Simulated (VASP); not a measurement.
# S (P6/mmm) in VASP: relaxation of shape and atoms at fixed volume with PBE

Aim: the relaxation of shape and atoms at fixed volume of S with PBE.

Program: VASP 6.6.1. These are calculated values, not measurements. Logs are shortened: lines on timing, memory, paths and dates and some standing lists are left out, and cuts for length are marked.

## (1) The cell of the first run

The structure is hexagonal, space group P6/mmm (No. 191). Conventional cell: a = 3.660 Å, b = 3.660 Å, c = 1.869 Å, α = 90.00°, β = 90.00°, γ = 120.00°. Within 2.5 Å of S (site symmetry 6/mmm) lie 2 S at 1.87 Å.

This isn't the form of S at room conditions, which is orthorhombic, of S8 rings.

## (2) Relaxation of shape and atoms at fixed volume, PBE

File INCAR:

```
SYSTEM = S
PREC     = Accurate       ! precision mode
ENCUT    = 500            ! plane-wave cutoff, eV
EDIFF    = 1E-7           ! SCF threshold, eV
ISMEAR   = -1             ! smearing method
SIGMA    = 0.08           ! smearing width, eV
LREAL    = .FALSE.        ! projectors in reciprocal space
LASPH    = .TRUE.         ! aspherical terms in the spheres
NELM     = 120            ! most SCF steps
ALGO     = Normal         ! electronic algorithm
ISIF     = 4              ! what is computed and relaxed
LWAVE    = .FALSE.        ! write WAVECAR
LCHARG   = .FALSE.        ! write CHGCAR
GGA      = PE             ! functional
IBRION   = 2              ! ionic algorithm
NSW      = 50             ! ionic steps
EDIFFG   = -0.005         ! ionic threshold
GGA_COMPAT= .FALSE.      
NELMIN   = 4
```

File KPOINTS:

```
regular mesh
0
G
  16 16 14
  0 0 0
```

File POSCAR:

```
S
1.0
    3.6602898290      0.0000000000      0.0000000000
   -1.8301449145      3.1699039772      0.0000000000
    0.0000000000      0.0000000000      1.8690167057
S
1
Direct
    0.0000000000      0.0000000000      0.0000000000
```

Potentials or basis: VASP PAW PBE potentials, release 64 (S).

Run with:

```console
cat potpaw_PBE.64/S/POTCAR > POTCAR
mpirun -np 1 vasp_std > vasp.out
```

OUTCAR:

```text
SYSTEM = S
   PREC = Accurate
   ENCUT = 500
   EDIFF = 1E-7
   ISMEAR = -1
   LREAL = .FALSE.
   LASPH = .TRUE.
   NELM = 120
   ISIF = 4
   GGA = PE
   IBRION = 2
   NSW = 50
   EDIFFG = -0.005
   NELMIN = 4

 ion  position               nearest neighbor table
   1  0.000  0.000  0.000-

  LATTYP: Found a hexagonal cell.
 ALAT       =     3.6602898290
 C/A-ratio  =     0.5106198670

  Lattice vectors:

 A1 = (   3.6602898290,   0.0000000000,   0.0000000000)
 A2 = (  -1.8301449145,   3.1699039772,   0.0000000000)
 A3 = (   0.0000000000,   0.0000000000,   1.8690167057)

Analysis of symmetry for initial positions (statically):
=====================================================================
 Subroutine PRICEL returns:
 Original cell was already a primitive cell.

 Routine SETGRP: Setting up the symmetry group for a
 hexagonal supercell.

 Subroutine GETGRP returns: Found 24 space group operations
 (whereof 24 operations were pure point group operations)
 out of a pool of 24 trial point group operations.

The static configuration has the point symmetry D_6h.

Analysis of symmetry for dynamics (positions and initial velocities):
=====================================================================
 Subroutine PRICEL returns:
 Original cell was already a primitive cell.

 Routine SETGRP: Setting up the symmetry group for a
 hexagonal supercell.

 Subroutine GETGRP returns: Found 24 space group operations
 (whereof 24 operations were pure point group operations)
 out of a pool of 24 trial point group operations.

The dynamic configuration has the point symmetry D_6h.

 Subroutine INISYM returns: Found 24 space group operations
 (whereof 24 operations are pure point group operations),
 and found     1 'primitive' translations

----------------------------------------------------------------------------------------

                                     Primitive cell

  volume of cell :      21.6858

  direct lattice vectors                    reciprocal lattice vectors
     3.660289829  0.000000000  0.000000000     0.273202409  0.157733485  0.000000000
    -1.830144914  3.169903977  0.000000000     0.000000000  0.315466969  0.000000000
     0.000000000  0.000000000  1.869016706     0.000000000  0.000000000  0.535040697

  length of vectors
     3.660289829  3.660289829  1.869016706     0.315466969  0.315466969  0.535040697

  position of ions in fractional coordinates (direct lattice)
     0.000000000  0.000000000  0.000000000

  ion indices of the primitive-cell ions
   primitive index   ion index
                 1           1

----------------------------------------------------------------------------------------

 KPOINTS: regular mesh

Automatic generation of k-mesh.
 Grid dimensions read from file:
 generate k-points for:   16   16   14

 Generating k-lattice:

  Cartesian coordinates                     Fractional coordinates (reciprocal lattice)
     0.017075151  0.009858343  0.000000000     0.062500000  0.000000000  0.000000000
     0.000000000  0.019716686  0.000000000     0.000000000  0.062500000  0.000000000
     0.000000000  0.000000000  0.038217193     0.000000000  0.000000000  0.071428571

  Length of vectors
     0.019716686  0.019716686  0.038217193

  Shift w.r.t. Gamma in fractional coordinates (k-lattice)
     0.000000000  0.000000000  0.000000000

 Subroutine IBZKPT returns following result:
 ===========================================

 Found    240 irreducible k-points:

 Following reciprocal coordinates:
            Coordinates               Weight
  0.000000  0.000000  0.000000      1.000000
  0.062500  0.000000  0.000000      6.000000
  0.125000  0.000000  0.000000      6.000000
  0.187500  0.000000  0.000000      6.000000
  0.250000  0.000000  0.000000      6.000000
  0.312500  0.000000  0.000000      6.000000
[... 16 lines left out ...]
  0.187500  0.187500  0.000000      6.000000
  0.250000  0.187500  0.000000     12.000000
 [... further k-points ...]
   k-points           NKPTS =    240   k-points in BZ     NKDIM =    240   number of bands    NBANDS=      7
   number of dos      NEDOS =    301   number of ions     NIONS =      1
   total plane-waves  NPLWV =  10976
   dimension x,y,z NGX =    28 NGY =   28 NGZ =   14
   dimension x,y,z NGXF=    56 NGYF=   56 NGZF=   28
   ions per type =               1
   NGX,Y,Z   is equivalent  to a cutoff of  12.72, 12.72, 12.45 a.u.
   NGXF,Y,Z  is equivalent  to a cutoff of  25.43, 25.43, 24.91 a.u.
 SYSTEM =  S
   PREC   = accura    normal or accurate (medium, high low for compatibility)
   ISTART =      0    job   : 0-new  1-cont  2-samecut
   ICHARG =      2    charge: 1-file 2-atom 10-const
   ISPIN  =      1    spin polarized calculation?
   LNONCOLLINEAR =      F non collinear calculations
   LSORBIT =      F    spin-orbit coupling
   LASPH  =      T    aspherical Exc in radial PAW
   ENCUT  =  500.0 eV  36.75 Ry    6.06 a.u.   6.67  6.67  3.41*2*pi/ulx,y,z
   NELM   =    120;   NELMIN=  4; NELMDL= -5     # of ELM steps
   EDIFF  = 0.1E-06   stopping-criterion for ELM
   LREAL  =      F    real-space projection
   EDIFFG = -.5E-02   stopping-criterion for IOM
   NSW    =     50    number of steps for IOM
   IBRION =      2    ionic relax: 0-MD 1-quasi-New 2-CG
   NFREE  =      1    steps in history (QN), initial steepest desc. (CG)
   ISIF   =      4    stress and relaxation
   ISYM   =      2    0-nonsym 1-usesym 2-fastsym
   POTIM  = 0.5000    time-step for ionic-motion
   TEBEG  =    0.0;   TEEND  =   0.0 temperature during run
   PSTRESS=    0.0 pullay stress
   NELECT =       6.0000    total number of electrons
   NUPDOWN=      -1.0000    fix difference up-down
   EMIN   =  10.00;   EMAX   =-10.00  energy-range for DOS
   EFERMI =   0.00;   METHOD = LEGACY
   ISMEAR =    -1;   SIGMA  =   0.08  broadening in eV -4-tet -1-fermi 0-gaus
   EFERMI_NEDOS =   21; number of points for ismear=-14 and -15
   IALGO  =     38    algorithm
   IMIX   =      4    mixing-type and parameters
     AMIX     =   0.40;   BMIX     =  1.00
     AMIX_MAG =   1.60;   BMIX_MAG =  1.00
  volume/ion in A,a.u.               =      21.69       146.34
  Fermi-wavevector in a.u.,A,eV,Ry     =   1.066761  2.015885 15.483135  1.137978
  Thomas-Fermi vector in A             =   2.202355
   LORBIT       =      0    0 simple, 1 ext, 2 COOP (PROOUT), +10 PAW based schemes
   GGA     = PE    functional components
   LHFCALC =     F    Hartree Fock is set to
   AEXX    =    0.0000 exact exchange contribution
   IVDW    =     0    specifies the selected vdW correction
   LEPSILON=     F    determine dielectric tensor
   LRPA    =     F    only Hartree local field effects (RPA)
 conjugate gradient relaxation of ions
 non-spin polarized calculation
  energy-cutoff  :      500.00
  volume of cell :       21.69
 maximum number of plane-waves:       575
 NGX is ok and might be reduce to    28

--------------------------------------- Ionic step        1  -------------------------------------------

 number of electron       5.9999999 magnetization

 Free energy of the ion-electron system (eV)
  ---------------------------------------------------
  ext. energy  EPLUGINS =         0.00000000
  ---------------------------------------------------
  free energy    TOTEN  =        -2.86263666 eV

  energy without entropy =       -2.85073048  energy(sigma->0) =       -2.85668357

------------------------ aborting loop because EDIFF is reached ----------------------------------------

  FORCE on cell =-STRESS in cart. coord.  units (eV):
  Direction    XX          YY          ZZ          XY          YZ          ZX
  --------------------------------------------------------------------------------------
  -------------------------------------------------------------------------------------
  Total        0.2320123      0.2320123      9.4439543      0.0000000      0.0000000      0.0000000
  in kB       17.1414205     17.1414205    697.7336948      0.0000000      0.0000000      0.0000000
  external PRESSURE =     244.0055119 kB  Pullay stress =       0.0000000 kB
[... 125 lines left out ...]
  energy  without entropy=       -3.4176419919  energy(sigma->0) =       -3.42387483

--------------------------------------- Ionic step        5  -------------------------------------------

 number of electron       6.0000000 magnetization

 Free energy of the ion-electron system (eV)
  ---------------------------------------------------
  ext. energy  EPLUGINS =         0.00000000
  ---------------------------------------------------
  free energy    TOTEN  =        -3.43081088 eV

  energy without entropy =       -3.41835098  energy(sigma->0) =       -3.42458093

 E-fermi :   3.3564     XC(G=0):  -9.3158

 val. band max:        3.3557892598   @ k =   0.3750   0.0625   0.5000
 cond. band min:       3.3569200529   @ k =   0.1875   0.0625   0.2857
 fundamental gap:      0.0011307931
 Fermi energy:         3.3563845321

 k-point     1 :       0.0000    0.0000    0.0000
  band No.  band energies     occupation
      1     -12.2484      2.00000
      2       1.8102      2.00000
      3       1.8102      2.00000
      4       8.2892      0.00000
      5      12.9397      0.00000
      6      12.9397      0.00000
      7      13.0637      0.00000
[... 221 lines left out ...]
 k-point    24 :       0.2500    0.1875    0.0000
  band No.  band energies     occupation
      1     -11.5517      2.00000
      2      -1.2244      2.00000
      3       0.3720      2.00000
      4      11.1196      0.00000
      5      12.6246      0.00000
      6      13.3069      0.00000
      7      17.7035      0.00000

 [... further k-points ...]
[... 5 lines left out ...]
  --------------------------------------------------------------------------------------
  -------------------------------------------------------------------------------------
  Total        0.0412341      0.0412341      0.0372050      0.0000000     -0.0000000      0.0000000
  in kB        3.0464370      3.0464370      2.7487610      0.0000000     -0.0000000      0.0000000
  external PRESSURE =       2.9472117 kB  Pullay stress =       0.0000000 kB
[... 16 lines left out ...]
  FREE ENERGIE OF THE ION-ELECTRON SYSTEM (eV)
  ---------------------------------------------------
  free  energy   TOTEN  =        -3.4308108787 eV

  energy  without entropy=       -3.4183509842  energy(sigma->0) =       -3.42458093

 reached required accuracy - stopping structural energy minimisation
```

Run time: 68 s. Hardware: 1 thread of Intel Xeon 8481C, shared host; peak memory 0.15 GiB.

Results:

| Item | Value |
| --- | --- |
| Free energy | -3.4308 eV |
| Energy gained by relaxing | 568.2 meV/atom |
| Ionic steps | 5 |
| Pressure after relaxing | 0.3 GPa |
| Band gap on the k mesh | zero (bands 3 and 4 overlap by 3.52 eV) |

Step by step:
```csv
step,energy change (eV),largest force (eV/Å),pressure (GPa),volume (Å³)
1,0.0000,0.0000,24.40,21.69
2,-0.2871,0.0000,-10.69,21.69
3,-0.5679,0.0000,0.83,21.69
4,-0.5675,0.0000,-0.50,21.69
5,-0.5682,0.0000,0.29,21.69
```

Final structure:
```
CELL_PARAMETERS angstrom
3.41109 0.00000 0.00000
-1.70555 2.95409 0.00000
0.00000 0.00000 2.15207
ATOMIC_POSITIONS crystal
S 0.00000 0.00000 0.00000
```

Caveat: a cell axis changed by over 15 % at a fixed basis, so the end point is rough.
